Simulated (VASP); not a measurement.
# N (P6_3/mmc) in VASP: notebook

The runs below take N through single point, relaxation of cell and atoms, with PBE.

Program: VASP 6.6.1. These are calculated values, not measurements. Logs are shortened: lines on timing, memory, paths and dates and some standing lists are left out, and cuts for length are marked.

### Step 1. The cell of the first run

It takes space group P6_3/mmc (No. 194, hexagonal). Conventional cell: a = 2.582 Å, b = 2.582 Å, c = 2.455 Å, α = 90.00°, β = 90.00°, γ = 120.00°. N (site symmetry -6m2) has 14 N at 1.93 to 2.58 Å within 2.6 Å.

### Step 2. Single point, PBE

File INCAR:

```
SYSTEM = N
PREC = Accurate
ENCUT = 520
EDIFF = 1E-6
ISMEAR = 0
SIGMA = 0.1
LREAL = .False.
LASPH = .True.
NELM = 80
ALGO = Normal
ISIF = 2
LWAVE = .False.
LCHARG = .True.
GGA = PE
LELF = .True.
LVHAR = .True.
NBANDS = 24
```

File KPOINTS:

```
Automatic mesh
0
Gamma
  12 12 12
  0 0 0
```

File POSCAR:

```
N
1.0
   -1.2910334566      2.2361355412     -2.4550398323
    2.5820669133      0.0000000000     -2.4550398323
   -1.2910334567     -2.2361355412     -2.4550398323
N
6
Direct
    0.5833333333      0.9166666667      0.2500000000
    0.2500000000      0.5833333333      0.9166666667
    0.9166666667      0.2500000000      0.5833333333
    0.7500000000      0.4166666667      0.0833333333
    0.4166666667      0.0833333333      0.7500000000
    0.0833333333      0.7500000000      0.4166666667
```

Potentials or basis: VASP PAW PBE potentials, release 64 (N).

The run is started by

```sh
$ cat potpaw_PBE.64/N/POTCAR > POTCAR
$ mpirun -np 1 vasp_std > vasp.out
```

OUTCAR:

```text
SYSTEM = N
   PREC = Accurate
   ENCUT = 520
   EDIFF = 1E-6
   ISMEAR = 0
   LREAL = .False.
   LASPH = .True.
   NELM = 80
   ISIF = 2
   GGA = PE

 ion  position               nearest neighbor table
   1  0.583  0.917  0.250-
   2  0.250  0.583  0.917-
   3  0.917  0.250  0.583-
   4  0.750  0.417  0.083-
   5  0.417  0.083  0.750-
   6  0.083  0.750  0.417-

  LATTYP: Found a trigonal (rhomboedric) cell.
 ALAT       =     3.5629047311
 COS(alpha) =     0.2121966475

  Lattice vectors:

 A1 = (  -1.2910334566,   2.2361355412,  -2.4550398323)
 A2 = (   2.5820669133,   0.0000000000,  -2.4550398323)
 A3 = (  -1.2910334567,  -2.2361355412,  -2.4550398323)

Analysis of symmetry for initial positions (statically):
=====================================================================
 Subroutine PRICEL returns following result:

  LATTYP: Found a hexagonal cell.
 ALAT       =     2.5820669130
 C/A-ratio  =     0.9508041097

  Lattice vectors:

 A1 = (  -1.2910334561,   2.2361355412,   0.0000000000)
 A2 = (   2.5820669130,   0.0000000000,   0.0000000000)
 A3 = (   0.0000000003,   0.0000000000,  -2.4550398323)

   3 primitive cells build up your supercell.

 Routine SETGRP: Setting up the symmetry group for a
 trigonal (rhombohedral) supercell.

 Subroutine GETGRP returns: Found 12 space group operations
 (whereof  6 operations were pure point group operations)
 out of a pool of 12 trial point group operations.

The static configuration has the point symmetry S_6 .
 The point group associated with its full space group is D_3d.

Analysis of symmetry for dynamics (positions and initial velocities):
=====================================================================
 Subroutine PRICEL returns following result:

  LATTYP: Found a hexagonal cell.
 ALAT       =     2.5820669130
 C/A-ratio  =     0.9508041097

  Lattice vectors:

 A1 = (  -1.2910334561,   2.2361355412,   0.0000000000)
 A2 = (   2.5820669130,   0.0000000000,   0.0000000000)
 A3 = (   0.0000000003,   0.0000000000,  -2.4550398323)

   3 primitive cells build up your supercell.

 Routine SETGRP: Setting up the symmetry group for a
 trigonal (rhombohedral) supercell.

 Subroutine GETGRP returns: Found 12 space group operations
 (whereof  6 operations were pure point group operations)
 out of a pool of 12 trial point group operations.

The dynamic configuration has the point symmetry S_6 .
 The point group associated with its full space group is D_3d.

 Subroutine INISYM returns: Found 12 space group operations
 (whereof  6 operations are pure point group operations),
 and found     3 'primitive' translations

----------------------------------------------------------------------------------------

                                     Primitive cell

  volume of cell :      14.1750

  direct lattice vectors                    reciprocal lattice vectors
    -1.291033456  2.236135541  0.000000000     0.000000000  0.447200083  0.000000000
     2.582066913  0.000000000  0.000000000     0.387286633  0.223600042  0.000000000
     0.000000000  0.000000000 -2.455039832     0.000000000  0.000000000 -0.407325367

  length of vectors
     2.582066913  2.582066913  2.455039832     0.447200083  0.447200083  0.407325367

  position of ions in fractional coordinates (direct lattice)
     0.333333333  0.666666667  0.750000000
     0.666666667  0.333333333  0.250000000

  ion indices of the primitive-cell ions
   primitive index   ion index
                 1           1
                 2           5

----------------------------------------------------------------------------------------

 KPOINTS: Automatic mesh

Automatic generation of k-mesh.
 Grid dimensions read from file:
 generate k-points for:   12   12   12

 Generating k-lattice:

  Cartesian coordinates                     Fractional coordinates (reciprocal lattice)
    -0.010757962  0.018633337 -0.011314594     0.083333333  0.000000000  0.000000000
     0.021515924 -0.000000000 -0.011314594    -0.000000000  0.083333333 -0.000000000
    -0.010757962 -0.018633337 -0.011314594     0.000000000  0.000000000  0.083333333

  Length of vectors
     0.024309566  0.024309566  0.024309566

  Shift w.r.t. Gamma in fractional coordinates (k-lattice)
     0.000000000  0.000000000  0.000000000

 Subroutine IBZKPT returns following result:
 ===========================================

 Found    189 irreducible k-points:

 Following reciprocal coordinates:
            Coordinates               Weight
  0.000000  0.000000  0.000000      1.000000
  0.083333  0.000000  0.000000      6.000000
  0.166667  0.000000  0.000000      6.000000
  0.250000  0.000000  0.000000      6.000000
  0.333333  0.000000  0.000000      6.000000
  0.416667  0.000000  0.000000      6.000000
[... 16 lines left out ...]
  0.500000  0.166667 -0.000000     12.000000
 -0.416667  0.166667 -0.000000     12.000000
 [... further k-points ...]
   k-points           NKPTS =    189   k-points in BZ     NKDIM =    189   number of bands    NBANDS=     24
   number of dos      NEDOS =    301   number of ions     NIONS =      6
   total plane-waves  NPLWV =  21952
   dimension x,y,z NGX =    28 NGY =   28 NGZ =   28
   dimension x,y,z NGXF=    56 NGYF=   56 NGZF=   56
   ions per type =               6
   NGX,Y,Z   is equivalent  to a cutoff of  13.06, 13.06, 13.06 a.u.
   NGXF,Y,Z  is equivalent  to a cutoff of  26.13, 26.13, 26.13 a.u.
 SYSTEM =  N
   PREC   = accura    normal or accurate (medium, high low for compatibility)
   ISTART =      0    job   : 0-new  1-cont  2-samecut
   ICHARG =      2    charge: 1-file 2-atom 10-const
   ISPIN  =      1    spin polarized calculation?
   LNONCOLLINEAR =      F non collinear calculations
   LSORBIT =      F    spin-orbit coupling
   LASPH  =      T    aspherical Exc in radial PAW
   ENCUT  =  520.0 eV  38.22 Ry    6.18 a.u.   6.62  6.62  6.62*2*pi/ulx,y,z
   NELM   =     80;   NELMIN=  2; NELMDL= -5     # of ELM steps
   EDIFF  = 0.1E-05   stopping-criterion for ELM
   LREAL  =      F    real-space projection
   EDIFFG = 0.1E-04   stopping-criterion for IOM
   NSW    =      0    number of steps for IOM
   IBRION =     -1    ionic relax: 0-MD 1-quasi-New 2-CG
   NFREE  =      0    steps in history (QN), initial steepest desc. (CG)
   ISIF   =      2    stress and relaxation
   ISYM   =      2    0-nonsym 1-usesym 2-fastsym
   POTIM  = 0.5000    time-step for ionic-motion
   TEBEG  =    0.0;   TEEND  =   0.0 temperature during run
   PSTRESS=    0.0 pullay stress
   NELECT =      30.0000    total number of electrons
   NUPDOWN=      -1.0000    fix difference up-down
   EMIN   =  10.00;   EMAX   =-10.00  energy-range for DOS
   EFERMI =   0.00;   METHOD = LEGACY
   ISMEAR =     0;   SIGMA  =   0.10  broadening in eV -4-tet -1-fermi 0-gaus
   EFERMI_NEDOS =   21; number of points for ismear=-14 and -15
   IALGO  =     38    algorithm
   IMIX   =      4    mixing-type and parameters
     AMIX     =   0.40;   BMIX     =  1.00
     AMIX_MAG =   1.60;   BMIX_MAG =  1.00
  volume/ion in A,a.u.               =       7.09        47.83
  Fermi-wavevector in a.u.,A,eV,Ry     =   1.457360  2.754011 28.897380  2.123898
  Thomas-Fermi vector in A             =   2.574170
   LORBIT       =      0    0 simple, 1 ext, 2 COOP (PROOUT), +10 PAW based schemes
   GGA     = PE    functional components
   LHFCALC =     F    Hartree Fock is set to
   AEXX    =    0.0000 exact exchange contribution
   IVDW    =     0    specifies the selected vdW correction
   LEPSILON=     F    determine dielectric tensor
   LRPA    =     F    only Hartree local field effects (RPA)
 non-spin polarized calculation
 Gauss-broadening in eV      SIGMA  =   0.10
  energy-cutoff  :      520.00
  volume of cell :       42.53
 maximum number of plane-waves:      1167
   NGX = 13   NGY = 13   NGZ = 13

 number of electron      30.0000001 magnetization

 Free energy of the ion-electron system (eV)
  ---------------------------------------------------
  ext. energy  EPLUGINS =         0.00000000
  ---------------------------------------------------
  free energy    TOTEN  =       -28.32050105 eV

  energy without entropy =      -28.31171464  energy(sigma->0) =      -28.31610785

 E-fermi :   6.2910     XC(G=0): -12.7383

 val. band max:        6.2844614838   @ k =  -0.2500   0.5000   0.1667
 cond. band min:       6.2915155637   @ k =   0.3333   0.3333   0.2500
 fundamental gap:      0.0070540799
 Fermi energy:         6.2910157227

 k-point     1 :       0.0000    0.0000    0.0000
  band No.  band energies     occupation
      1     -15.0732      2.00000
      2      -7.2373      2.00000
      3      -7.2373      2.00000
      4      -7.2373      2.00000
      5      -7.2373      2.00000
      6       0.1128      2.00000
[... 16 lines left out ...]
     23      11.4211      0.00000
     24      12.0515      0.00000

 k-point     2 :       0.0833    0.0000    0.0000
  band No.  band energies     occupation
      1     -15.0054      2.00000
      2      -8.0737      2.00000
      3      -7.4295      2.00000
      4      -6.9351      2.00000
      5      -6.6010      2.00000
      6      -0.8171      2.00000
[... 16 lines left out ...]
     23      11.7098      0.00000
     24      11.9669      0.00000

 k-point     3 :       0.1667    0.0000    0.0000
  band No.  band energies     occupation
      1     -14.8024      2.00000
      2      -9.0263      2.00000
      3      -7.5107      2.00000
      4      -6.5268      2.00000
      5      -6.2224      2.00000
      6      -1.5431      2.00000
[... 16 lines left out ...]
     23      11.7262      0.00000
     24      11.7658      0.00000
[... 514 lines left out ...]
 k-point    23 :       0.5000    0.1667   -0.0000
  band No.  band energies     occupation
      1     -12.6759      2.00000
      2     -12.2369      2.00000
      3      -8.0063      2.00000
      4      -6.4928      2.00000
      5      -5.2130      2.00000
      6      -4.0154      2.00000
[... 16 lines left out ...]
     23      10.7124      0.00000
     24      10.8896      0.00000

 k-point    24 :      -0.4167    0.1667   -0.0000
  band No.  band energies     occupation
      1     -12.9596      2.00000
      2     -11.8930      2.00000
      3      -8.4332      2.00000
      4      -6.2149      2.00000
      5      -4.5515      2.00000
      6      -4.3394      2.00000
[... 16 lines left out ...]
     23      10.7724      0.00000
     24      11.0040      0.00000

 [... further k-points ...]
[... 5 lines left out ...]
  --------------------------------------------------------------------------------------
  -------------------------------------------------------------------------------------
  Total       -0.0183961     -0.0183961      0.0332191     -0.0000000      0.0000000     -0.0000000
  in kB       -0.6930932     -0.6930932      1.2515658     -0.0000000      0.0000000     -0.0000000
  external PRESSURE =      -0.0448736 kB  Pullay stress =       0.0000000 kB

 VOLUME and BASIS-vectors are now :
 -----------------------------------------------------------------------------
  energy-cutoff  :      520.00
  volume of cell :       42.53
      direct lattice vectors                 reciprocal lattice vectors
    -1.291033457  2.236135541 -2.455039832    -0.129095544  0.223600042 -0.135775122
     2.582066913  0.000000000 -2.455039832     0.258191088 -0.000000000 -0.135775122
    -1.291033457 -2.236135541 -2.455039832    -0.129095544 -0.223600042 -0.135775122

 POSITION                                       TOTAL-FORCE (eV/Angst)
 -----------------------------------------------------------------------------------
      1.29103      0.74538     -4.29632        -0.000000     -0.000000     -0.000000
     -0.00000     -1.49076     -4.29632         0.000000      0.000000      0.000000
     -1.29103      0.74538     -4.29632        -0.000000      0.000000      0.000000
      0.00000      1.49076     -3.06880        -0.000000     -0.000000     -0.000000
     -1.29103     -0.74538     -3.06880         0.000000      0.000000     -0.000000
      1.29103     -0.74538     -3.06880        -0.000000      0.000000      0.000000
 -----------------------------------------------------------------------------------
    total drift:                                0.000000     -0.000000      0.000000

  FREE ENERGIE OF THE ION-ELECTRON SYSTEM (eV)
  ---------------------------------------------------
  free  energy   TOTEN  =       -28.3205010550 eV

  energy  without entropy=      -28.3117146396  energy(sigma->0) =      -28.31610785
```

Run time: 81 s. Hardware: 1 thread of Intel Xeon Platinum 8488C (Sapphire Rapids), shared host; peak memory 0.24 GiB.

Results:

- Free energy: -28.3205 eV
- Pressure: 0.0 GPa
- Band gap on the k mesh: zero (bands 15 and 16 overlap by 2.88 eV)

Levels at points of the mesh, in eV from the Fermi level:
```csv
k point,band 11,band 12,band 13,band 14,band 15,band 16,band 17,band 18,band 19,band 20
"(0.00, 0.00, 0.00)",-6.16,-6.09,-4.22,-2.42,-2.42,-0.19,-0.19,2.63,2.63,5.13
"(0.50, 0.00, 0.00)",-4.73,-4.73,-0.75,-0.75,0.77,0.77,1.00,1.00,3.40,3.40
"(0.50, 0.50, 0.00)",-3.46,-2.36,-1.88,-1.88,-1.21,1.38,1.38,1.77,2.70,3.02
"(0.50, 0.50, 0.50)",-2.71,-2.71,0.47,0.47,0.47,0.47,1.59,1.59,2.99,2.99
```

### Step 3. Relaxation of cell and atoms, PBE

File INCAR:

```
SYSTEM = N
ALGO = Normal ; EDIFF = 1E-6
EDIFFG = -0.015 ; ENCUT = 600
GGA = PE ; IBRION = 2
ISIF = 3 ; ISMEAR = 0
LASPH = .True. ; LCHARG = .False.
LREAL = .False. ; LWAVE = .False.
NELM = 100 ; NSW = 80
PREC = Accurate ; SIGMA = 0.1
```

File KPOINTS:

```
k-points
0
Gamma
  12 12 12
  0 0 0
```

Edit POSCAR of step 2 so:

```diff
@@ -2,5 +2,5 @@
 1.0
-   -1.2910334566      2.2361355412     -2.4550398323
-    2.5820669133      0.0000000000     -2.4550398323
-   -1.2910334567     -2.2361355412     -2.4550398323
+   -1.2911209214      2.2362870347     -2.4542895991
+    2.5822418429      0.0000000000     -2.4542895991
+   -1.2911209215     -2.2362870347     -2.4542895991
 N
```

Potentials or basis: VASP PAW PBE potentials, release 64 (N).

The run is started by

```sh
$ cat potpaw_PBE.64/N/POTCAR > POTCAR
$ mpirun -np 1 vasp_std > vasp.out
```

Run time: 1.9 min. Hardware: 1 thread of Intel Xeon Platinum 8488C (Sapphire Rapids), shared host; peak memory 0.24 GiB.

It converged, with:

* Free energy: -28.3361 eV
* Relaxed volume: 7.07 Å³/atom
* Relaxed cell: a = 3.559 Å, b = 3.559 Å, c = 3.559 Å, α = 77.73°, β = 77.73°, γ = 77.73°
* Space group after relaxing (to 0.1 Å): P6_3/mmc (No. 194)
* Energy gained by relaxing: 0.0 meV/atom
* Ionic steps: 2
* Pressure after relaxing: 0.0 GPa
* Band gap on the k mesh: zero (bands 15 and 16 overlap by 2.90 eV)

The path:
| step | energy change (eV) | largest force (eV/Å) | pressure (GPa) | volume (Å³) |
| --- | --- | --- | --- | --- |
| 1 | 0.0000 | 0.0000 | -0.46 | 42.52 |
| 2 | -0.0002 | 0.0000 | 0.05 | 42.39 |

Final structure:
```yaml
crystal:
  lattice:
    - [-1.28947, 2.23343, -2.45338]
    - [2.57895, 0.00000, -2.45338]
    - [-1.28947, -2.23343, -2.45338]
  atoms:
    - { symbol: N, position: [0.58333, 0.91667, 0.25000] }
    - { symbol: N, position: [0.25000, 0.58333, 0.91667] }
    - { symbol: N, position: [0.91667, 0.25000, 0.58333] }
    - { symbol: N, position: [0.75000, 0.41667, 0.08333] }
    - { symbol: N, position: [0.41667, 0.08333, 0.75000] }
    - { symbol: N, position: [0.08333, 0.75000, 0.41667] }
```

Levels at points of the mesh, in eV from the Fermi level:
| k point | band 11 | band 12 | band 13 | band 14 | band 15 | band 16 | band 17 | band 18 | band 19 |
| --- | --- | --- | --- | --- | --- | --- | --- | --- | --- |
| (0.00, 0.00, 0.00) | -6.19 | -6.07 | -4.24 | -2.43 | -2.43 | -0.20 | -0.20 | 2.64 | 2.64 |
| (0.50, 0.00, 0.00) | -4.75 | -4.75 | -0.76 | -0.76 | 0.78 | 0.78 | 1.01 | 1.01 | 3.41 |
| (0.50, 0.50, 0.00) | -3.48 | -2.35 | -1.88 | -1.88 | -1.22 | 1.39 | 1.39 | 1.77 | 2.71 |
| (0.50, 0.50, 0.50) | -2.73 | -2.73 | 0.47 | 0.47 | 0.47 | 0.47 | 1.61 | 1.61 | 2.99 |

The gap in the log of VASP goes by the Fermi energy; the results here count the filled bands.